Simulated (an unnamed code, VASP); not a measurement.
# InSb in VASP and in the unnamed code

```
In Sb
1.0
     0.00000    3.31661    3.31661
     3.31661    0.00000    3.31661
     3.31661    3.31661    0.00000
In Sb
1 1
Direct
  0.00000 0.00000 0.00000
  0.25000 0.25000 0.25000
```

Alike in both runs: task single point; functional PBE; k mesh 4 × 4 × 4; occupations tetrahedron; no spin polarisation.

|  | VASP | unnamed code |
| --- | --- | --- |
| version | VASP 6.6.1 | unnamed code |
| potentials or method | VASP PAW PBE potentials, release 64 (In_d, Sb) | scalar-relativistic, plane waves, PAW |
| plane-wave cutoff (eV) | 500 | 420 |
| valence electrons in the cell | 18 | 28 |

The unnamed code gave:

| Item | Value |
| --- | --- |
| gap on the k mesh at the Fermi level (eV) | none |
| pressure (GPa) | 0.5 |

Problem. Estimate VASP's values.

Solution. gap on the k mesh at the Fermi level (eV): none; pressure (GPa): 0.4.

A gap of «none» marks a metal or a gap that the smearing closes. With one functional, cell and mesh, what is left measures potentials, basis and numerics. VASP's potentials hold 18 valence electrons a cell and the unnamed code's 28, so a difference there can come from the potentials and not from the codes. The unnamed code's warnings: band table not solved further, tetrahedron derivatives may miss energy slope.

The k mesh is coarse, so the values compare programs but aren't converged. Neither program's run includes spin-orbit coupling.

Run times:

|  | VASP | unnamed code |
| --- | --- | --- |
| wall time | not given | 3.3 s |
| run on | 1 core | 1 thread |
| processor | Intel Xeon 8259CL | not recorded |
| launch command | `mpirun -np 1 vasp_std > vasp.out` | `dft run input.yaml --threads 1 --pin off --max-ram 1331MiB --backend cpu --events-out ev --progress --plain --runs-dir out` |

Each time is that of a single run on a host shared with other jobs, which can slow it. A run may also have computed things that aren't shown. The unnamed code was a development build. These times show the scale of the cost.
